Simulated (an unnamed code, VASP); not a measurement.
# One calculation of Nb2Br, two programs

```xyz
6
Lattice="-2.6175 2.6175 4.3481 2.6175 -2.6175 4.3481 2.6175 2.6175 -4.3481" Properties=species:S:1:pos:R:3 pbc="T T T"
Nb    0.0000    2.6175    0.8231
Nb    0.0000    2.6175    3.5250
Nb    0.0000    0.0000    1.3509
Nb    0.0000    0.0000    7.3452
Br    2.6175    0.0000    2.1740
Br    0.0000    0.0000    4.3481
```

Alike in both runs: functional PBE; k mesh 10 × 10 × 10; occupations gaussian, width 0.1 eV; no spin polarisation.

The unnamed code relaxed the structure, and its values are those at the end. VASP's run is a single point on that final structure, the one shown.

|  | VASP | unnamed code |
| --- | --- | --- |
| version | VASP 6.6.1 | unnamed code |
| potentials or method | VASP PAW PBE potentials, release 64 (Nb_sv, Br) | scalar-relativistic, plane waves, PAW |
| plane-wave cutoff (eV) | 520 | 420 |
| valence electrons in the cell | 66 | 66 |

```tsv
	VASP	unnamed code	unnamed code less VASP
gap on the k mesh at the Fermi level (eV)	none	none	-
pressure (GPa)	-0.2	0.0	+0.18
```

A gap of «none» marks a metal or a gap that the smearing closes.

Time and hardware:

|  | unnamed code | VASP |
| --- | --- | --- |
| wall time | 118 s | not given |
| run on | 1 thread | 1 core |
| processor | Intel Xeon Platinum 8488C (Sapphire Rapids) | Intel Xeon Platinum 8259CL (Skylake/Cascade Lake) |
| launch command | `dft run input.yaml --threads 1 --pin off --max-ram 2560MiB --backend cpu --events-out ev --progress --plain --runs-dir out` | `mpirun -np 1 vasp_std > vasp.out` |

Each run was timed once on a host shared with other jobs, which can slow it. The unnamed code's time covers its whole relaxation, of 5 steps. The unnamed code was a development build.
